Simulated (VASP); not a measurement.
# Pt12Cl in VASP: single point with PBE

Aim: the single point of Pt12Cl with PBE.

Program: VASP 6.6.1. These are calculated values, not measurements. Logs are shortened: lines on timing, memory, paths and dates and some standing lists are left out, and cuts for length are marked.

### 1 The cell of the first run

The cell holds a slab with vacuum, 13 atoms: a = 5.614 Å, b = 5.614 Å, c = 19.351 Å, α = 90.00°, β = 90.00°, γ = 90.00°.

### 2 Single point, PBE

INCAR reads:

```
SYSTEM = Pt12Cl
PREC = Accurate ; ENCUT = 520
EDIFF = 1E-7 ; ISMEAR = 0
SIGMA = 0.1 ; LREAL = .False.
LASPH = .True. ; NELM = 80
ALGO = Normal ; ISIF = 2
LWAVE = .False. ; LCHARG = .False.
LDIPOL = .True. ; IDIPOL = 3
DIPOL = 0.5 0.5 0.322 ; GGA = PE
NBANDS = 76
```

KPOINTS reads:

```
regular mesh
0
Gamma
  5 5 1
  0 0 0
```

POSCAR reads:

```
Pt12Cl
1.0
    5.6143281324      0.0000000000      0.0000000000
    0.0000000000      5.6143281324      0.0000000000
    0.0000000000      0.0000000000     19.3513900830
Pt Cl
12 1
Direct
    0.2500000000      0.2500000000      0.2067034969
    0.2500000000      0.7500000000      0.2067034969
    0.7500000000      0.2500000000      0.2067034969
    0.7500000000      0.7500000000      0.2067034969
    0.0000000000      0.0000000000      0.3062505491
    0.0000000000      0.5000000000      0.3062505491
    0.5000000000      0.0000000000      0.3062505491
    0.5000000000      0.5000000000      0.3062505491
    0.2500000000      0.2500000000      0.4057274464
    0.2500000000      0.7500000000      0.4057274464
    0.7500000000      0.2500000000      0.4057274464
    0.7500000000      0.7500000000      0.4057274464
    0.3333333333      0.4166666667      0.5119686420
```

Potentials or basis: VASP PAW PBE potentials, release 64 (Pt, Cl).

The run is started by

```sh
cat potpaw_PBE.64/Pt/POTCAR potpaw_PBE.64/Cl/POTCAR > POTCAR
mpirun -np 1 vasp_std > vasp.out
```

OUTCAR:

```text
SYSTEM = Pt12Cl
   PREC = Accurate
   ENCUT = 520
   EDIFF = 1E-7
   ISMEAR = 0
   LREAL = .False.
   LASPH = .True.
   NELM = 80
   ISIF = 2
   GGA = PE

 ion  position               nearest neighbor table
   1  0.250  0.250  0.207-   5 2.77   6 2.77   7 2.77   8 2.77   2 2.81   3 2.81   2 2.81   3 2.81

   2  0.250  0.750  0.207-   5 2.77   6 2.77   7 2.77   8 2.77   1 2.81   4 2.81   1 2.81   4 2.81

   3  0.750  0.250  0.207-   5 2.77   6 2.77   7 2.77   8 2.77   1 2.81   4 2.81   4 2.81   1 2.81
[... 4 lines left out ...]
                             6 2.81   7 2.81   6 2.81   7 2.81
   6  0.000  0.500  0.306-   9 2.77  10 2.77  11 2.77  12 2.77   1 2.77   2 2.77   3 2.77   4 2.77
                             5 2.81   8 2.81   5 2.81   8 2.81
   7  0.500  0.000  0.306-   9 2.77  10 2.77  11 2.77  12 2.77   1 2.77   2 2.77   3 2.77   4 2.77
                             5 2.81   8 2.81   8 2.81   5 2.81
   8  0.500  0.500  0.306-   9 2.77  10 2.77  11 2.77  12 2.77   1 2.77   2 2.77   3 2.77   4 2.77
                             6 2.81   7 2.81   7 2.81   6 2.81
   9  0.250  0.250  0.406-  13 2.31   6 2.77   7 2.77   8 2.77   5 2.77  11 2.81  10 2.81  10 2.81
                            11 2.81
  10  0.250  0.750  0.406-   5 2.77   6 2.77   7 2.77   8 2.77   9 2.81  12 2.81   9 2.81  12 2.81
                            13 2.82
  11  0.750  0.250  0.406-   5 2.77   6 2.77   7 2.77   8 2.77   9 2.81  12 2.81  12 2.81   9 2.81

  12  0.750  0.750  0.406-   5 2.77   6 2.77   7 2.77   8 2.77  10 2.81  11 2.81  11 2.81  10 2.81

  13  0.333  0.417  0.512-   9 2.31  10 2.82

  LATTYP: Found a simple tetragonal cell.
 ALAT       =     5.6143281324
 C/A-ratio  =     3.4467864412

  Lattice vectors:

 A1 = (   5.6143281324,   0.0000000000,   0.0000000000)
 A2 = (   0.0000000000,   5.6143281324,   0.0000000000)
 A3 = (   0.0000000000,   0.0000000000,  19.3513900830)

Analysis of symmetry for initial positions (statically):
=====================================================================
 Subroutine PRICEL returns:
 Original cell was already a primitive cell.

 Routine SETGRP: Setting up the symmetry group for a
 simple tetragonal supercell.

 Subroutine GETGRP returns: Found  1 space group operations
 (whereof  1 operations were pure point group operations)
 out of a pool of 16 trial point group operations.

The static configuration has the point symmetry C_1 .

Analysis of symmetry for dynamics (positions and initial velocities):
=====================================================================
 Subroutine PRICEL returns:
 Original cell was already a primitive cell.

 Routine SETGRP: Setting up the symmetry group for a
 simple tetragonal supercell.

 Subroutine GETGRP returns: Found  1 space group operations
 (whereof  1 operations were pure point group operations)
 out of a pool of 16 trial point group operations.

The dynamic configuration has the point symmetry C_1 .

 Subroutine INISYM returns: Found  1 space group operations
 (whereof  1 operations are pure point group operations),
 and found     1 'primitive' translations

----------------------------------------------------------------------------------------

                                     Primitive cell

  volume of cell :     609.9690

  direct lattice vectors                    reciprocal lattice vectors
     5.614328132  0.000000000  0.000000000     0.178115703  0.000000000  0.000000000
     0.000000000  5.614328132  0.000000000     0.000000000  0.178115703  0.000000000
     0.000000000  0.000000000 19.351390083     0.000000000  0.000000000  0.051675874

  length of vectors
     5.614328132  5.614328132 19.351390083     0.178115703  0.178115703  0.051675874

  position of ions in fractional coordinates (direct lattice)
     0.250000000  0.250000000  0.206703497
     0.250000000  0.750000000  0.206703497
     0.750000000  0.250000000  0.206703497
     0.750000000  0.750000000  0.206703497
     0.000000000  0.000000000  0.306250549
     0.000000000  0.500000000  0.306250549
     0.500000000  0.000000000  0.306250549
     0.500000000  0.500000000  0.306250549
     0.250000000  0.250000000  0.405727446
     0.250000000  0.750000000  0.405727446
     0.750000000  0.250000000  0.405727446
     0.750000000  0.750000000  0.405727446
     0.333333333  0.416666667  0.511968642

[... 41 lines left out ...]

 Following reciprocal coordinates:
            Coordinates               Weight
  0.000000  0.000000  0.000000      1.000000
  0.200000  0.000000  0.000000      2.000000
  0.000000  0.200000  0.000000      2.000000
  0.400000  0.000000  0.000000      2.000000
  0.000000  0.400000  0.000000      2.000000
  0.200000  0.200000  0.000000      2.000000
 -0.200000  0.200000  0.000000      2.000000
  0.400000  0.200000  0.000000      2.000000
 -0.200000  0.400000  0.000000      2.000000
 -0.400000  0.200000  0.000000      2.000000
  0.200000  0.400000  0.000000      2.000000
  0.400000  0.400000  0.000000      2.000000
 -0.400000  0.400000  0.000000      2.000000
   k-points           NKPTS =     13   k-points in BZ     NKDIM =     13   number of bands    NBANDS=     76
   number of dos      NEDOS =    301   number of ions     NIONS =     13
   total plane-waves  NPLWV = 254016
   dimension x,y,z NGX =    42 NGY =   42 NGZ =  144
   dimension x,y,z NGXF=    84 NGYF=   84 NGZF=  288
   ions per type =              12   1
   NGX,Y,Z   is equivalent  to a cutoff of  12.44, 12.44, 12.37 a.u.
   NGXF,Y,Z  is equivalent  to a cutoff of  24.87, 24.87, 24.74 a.u.
 SYSTEM =  Pt12Cl
   PREC   = accura    normal or accurate (medium, high low for compatibility)
   ISTART =      0    job   : 0-new  1-cont  2-samecut
   ICHARG =      2    charge: 1-file 2-atom 10-const
   ISPIN  =      1    spin polarized calculation?
   LNONCOLLINEAR =      F non collinear calculations
   LSORBIT =      F    spin-orbit coupling
   LASPH  =      T    aspherical Exc in radial PAW
   ENCUT  =  520.0 eV  38.22 Ry    6.18 a.u.  10.44 10.44 35.98*2*pi/ulx,y,z
   NELM   =     80;   NELMIN=  2; NELMDL= -5     # of ELM steps
   EDIFF  = 0.1E-06   stopping-criterion for ELM
   LREAL  =      F    real-space projection
   EDIFFG = 0.1E-05   stopping-criterion for IOM
   NSW    =      0    number of steps for IOM
   IBRION =     -1    ionic relax: 0-MD 1-quasi-New 2-CG
   NFREE  =      0    steps in history (QN), initial steepest desc. (CG)
   ISIF   =      2    stress and relaxation
   ISYM   =      2    0-nonsym 1-usesym 2-fastsym
   POTIM  = 0.5000    time-step for ionic-motion
   TEBEG  =    0.0;   TEEND  =   0.0 temperature during run
   PSTRESS=    0.0 pullay stress
   NELECT =     127.0000    total number of electrons
   NUPDOWN=      -1.0000    fix difference up-down
   EMIN   =  10.00;   EMAX   =-10.00  energy-range for DOS
   EFERMI =   0.00;   METHOD = LEGACY
   ISMEAR =     0;   SIGMA  =   0.10  broadening in eV -4-tet -1-fermi 0-gaus
   EFERMI_NEDOS =   21; number of points for ismear=-14 and -15
   IALGO  =     38    algorithm
   IMIX   =      4    mixing-type and parameters
     AMIX     =   0.40;   BMIX     =  1.00
     AMIX_MAG =   1.60;   BMIX_MAG =  1.00
  volume/ion in A,a.u.               =      46.92       316.64
  Fermi-wavevector in a.u.,A,eV,Ry     =   0.970302  1.833604 12.809688  0.941486
  Thomas-Fermi vector in A             =   2.100426
   LORBIT       =      0    0 simple, 1 ext, 2 COOP (PROOUT), +10 PAW based schemes
   GGA     = PE    functional components
   LHFCALC =     F    Hartree Fock is set to
   AEXX    =    0.0000 exact exchange contribution
   IVDW    =     0    specifies the selected vdW correction
   LEPSILON=     F    determine dielectric tensor
   LRPA    =     F    only Hartree local field effects (RPA)
 non-spin polarized calculation
 Gauss-broadening in eV      SIGMA  =   0.10
  energy-cutoff  :      520.00
  volume of cell :      609.97
 maximum number of plane-waves:     16469
 NGX is ok and might be reduce to    42

 dipolmoment           0.000000      0.000000     -0.258009 electrons x Angstroem

 number of electron     127.0000008 magnetization

 dipolmoment           0.000000      0.000000      0.034371 electrons x Angstroem

 Free energy of the ion-electron system (eV)
  ---------------------------------------------------
  ext. energy  EPLUGINS =         0.00000000
  ---------------------------------------------------
  free energy    TOTEN  =       -68.94957206 eV

  energy without entropy =      -68.80706467  energy(sigma->0) =      -68.87831837

 E-fermi :  -0.4133     XC(G=0):  -5.3324

 val. band max:       -0.4192907432   @ k =   0.2000   0.4000   0.0000
 cond. band min:      -0.4099991626   @ k =  -0.4000   0.4000   0.0000
 fundamental gap:      0.0092915806
 Fermi energy:        -0.4132659034

 k-point     1 :       0.0000    0.0000    0.0000
  band No.  band energies     occupation
      1     -15.6278      2.00000
      2      -9.2953      2.00000
      3      -6.9746      2.00000
      4      -6.9094      2.00000
      5      -6.8766      2.00000
      6      -6.7340      2.00000
[... 1003 lines left out ...]
     74       3.1854      0.00000
     75       3.5204      0.00000
 [bands above 75 left out]

------------------------ aborting loop because EDIFF is reached ----------------------------------------

 vacuum level on the upper side and lower side of the slab       (xc-potential included)         0.012        -0.168

  FORCE on cell =-STRESS in cart. coord.  units (eV):
  Direction    XX          YY          ZZ          XY          YZ          ZX
  --------------------------------------------------------------------------------------
  -------------------------------------------------------------------------------------
  Total      -10.9470917    -10.9980837      1.3097085      0.1697987      0.2571715     -0.6637636
  in kB      -28.7542197    -28.8881580      3.4401509      0.4460024      0.6755006     -1.7434773
  external PRESSURE =     -18.0674089 kB  Pullay stress =       0.0000000 kB

 VOLUME and BASIS-vectors are now :
 -----------------------------------------------------------------------------
  energy-cutoff  :      520.00
  volume of cell :      609.97
      direct lattice vectors                 reciprocal lattice vectors
     5.614328132  0.000000000  0.000000000     0.178115703  0.000000000  0.000000000
     0.000000000  5.614328132  0.000000000     0.000000000  0.178115703  0.000000000
     0.000000000  0.000000000 19.351390083     0.000000000  0.000000000  0.051675874

 POSITION                                       TOTAL-FORCE (eV/Angst)
 -----------------------------------------------------------------------------------
      1.40358      1.40358      4.00000         0.008086      0.022814      0.057977
      1.40358      4.21075      4.00000        -0.009084      0.024271      0.059996
      4.21075      1.40358      4.00000         0.020431     -0.037425     -0.007139
      4.21075      4.21075      4.00000        -0.012188      0.008469     -0.130408
      0.00000      0.00000      5.92637         0.235066      0.105909      0.121753
      0.00000      2.80716      5.92637        -0.154941      0.019969     -0.318749
      2.80716      0.00000      5.92637        -0.036068     -0.047371     -0.264732
      2.80716      2.80716      5.92637         0.177389      0.072328     -0.299154
      1.40358      1.40358      7.85139        -0.342851     -0.805634      0.499715
      1.40358      4.21075      7.85139        -0.069162      0.385815      0.377535
      4.21075      1.40358      7.85139         0.222921     -0.090544     -0.089165
      4.21075      4.21075      7.85139         0.062632      0.041452      0.017965
      1.87144      2.33930      9.90730        -0.102230      0.299948     -0.025595
 -----------------------------------------------------------------------------------
    total drift:                                0.000142      0.000104     -0.000004

  FREE ENERGIE OF THE ION-ELECTRON SYSTEM (eV)
  ---------------------------------------------------
  free  energy   TOTEN  =       -68.9495720560 eV

  energy  without entropy=      -68.8070646749  energy(sigma->0) =      -68.87831837

 vacuum level on the upper side and lower side of the slab         5.351         5.161
```

Run time: 23 min. Hardware: 1 thread of Intel Xeon 6975P-C (Granite Rapids), shared host; peak memory 0.8 GiB.

What came out:

```yaml
Free_energy: -68.9496 eV
Largest_force: 1.008 eV/Å
Band_gap_on_the_k_mesh: zero (an odd number of electrons rules out a gap without spin polarisation)
```

Forces on the atoms (eV/Å):
```
Pt   0.008  0.023  0.058
Pt  -0.009  0.024  0.060
Pt   0.020 -0.037 -0.007
Pt  -0.012  0.008 -0.130
Pt   0.235  0.106  0.122
Pt  -0.155  0.020 -0.319
Pt  -0.036 -0.047 -0.265
Pt   0.177  0.072 -0.299
Pt  -0.343 -0.806  0.500
Pt  -0.069  0.386  0.378
Pt   0.223 -0.091 -0.089
Pt   0.063  0.041  0.018
Cl  -0.102  0.300 -0.026
```

Caveat: spin-orbit coupling is left out, which moves the levels of the heavy elements.
